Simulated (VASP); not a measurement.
Wanted: the native input for a VASP 6.6.1 run.

* Task: single point
* Functional: PBE
* Potentials or basis: VASP PAW PBE potentials, release 64 (Ni, O)
* Cutoff: 520 eV
* k mesh: 12 × 12 × 1
* Occupations: gaussian, width 0.2 eV
* Spin: no spin polarisation
* Dipole correction: no
* Further INCAR settings: ALGO = Normal; EDIFF = 1e-06; NBANDS = 64

The structure of Ni2O lies in POSCAR:

```
Ni2O
1.0
    2.6412983717      0.0000000000      0.0000000000
   -1.3206491858      2.2874314889      0.0000000000
    0.0000000000      0.0000000000     20.2549694215
Ni O
8 4
Direct
    0.3333333333      0.6666666667      0.4327894359
    0.3333333333      0.6666666667      0.9327894359
    0.3333333333      0.6666666667      0.3172105641
    0.3333333333      0.6666666667      0.8172105641
    0.6666666667      0.3333333333      0.0672105641
    0.6666666667      0.3333333333      0.5672105641
    0.6666666667      0.3333333333      0.1827894359
    0.6666666667      0.3333333333      0.6827894359
    0.0000000000      1.0000000000      0.0000000000
    0.0000000000      1.0000000000      0.5000000000
    0.0000000000      0.0000000000      0.2500000000
    0.0000000000      0.0000000000      0.7500000000
```

One way to write it, as run:

INCAR

```
PREC     = Accurate       # precision mode
ENCUT    = 520            # plane-wave cutoff, eV
EDIFF    = 1E-6           # SCF threshold, eV
ISMEAR   = 0              # smearing method
SIGMA    = 0.2            # smearing width, eV
LREAL    = False          # projectors in reciprocal space
LASPH    = True           # aspherical terms in the spheres
NELM     = 100            # most SCF steps
ALGO     = Normal         # electronic algorithm
ISIF     = 2              # what is computed and relaxed
LWAVE    = False          # write WAVECAR
LCHARG   = False          # write CHGCAR
GGA      = PE             # functional
NBANDS   = 64             # bands
```

KPOINTS

```
Automatic mesh
0
Gamma
  12 12 1
```

Potentials or basis: VASP PAW PBE potentials, release 64 (Ni, O).

Run with:

```bash
$ cat potpaw_PBE.64/Ni/POTCAR potpaw_PBE.64/O/POTCAR > POTCAR
$ mpirun -np 1 vasp_std > vasp.out
```

Results of the run:

```yaml
Pressure: 0.3 GPa
Largest_force: 0.038 eV/Å
Band_gap_on_the_k_mesh: zero (band 52 reaches 7.87 eV, above the bottom of band 53 at 7.51 eV)
```

Caveat: the run has no spin polarisation.

Wall time 2 min on 1 thread of Intel(R) Xeon(R) 6975P-C (Granite Rapids), on a shared host, peak memory 0.29 GiB.
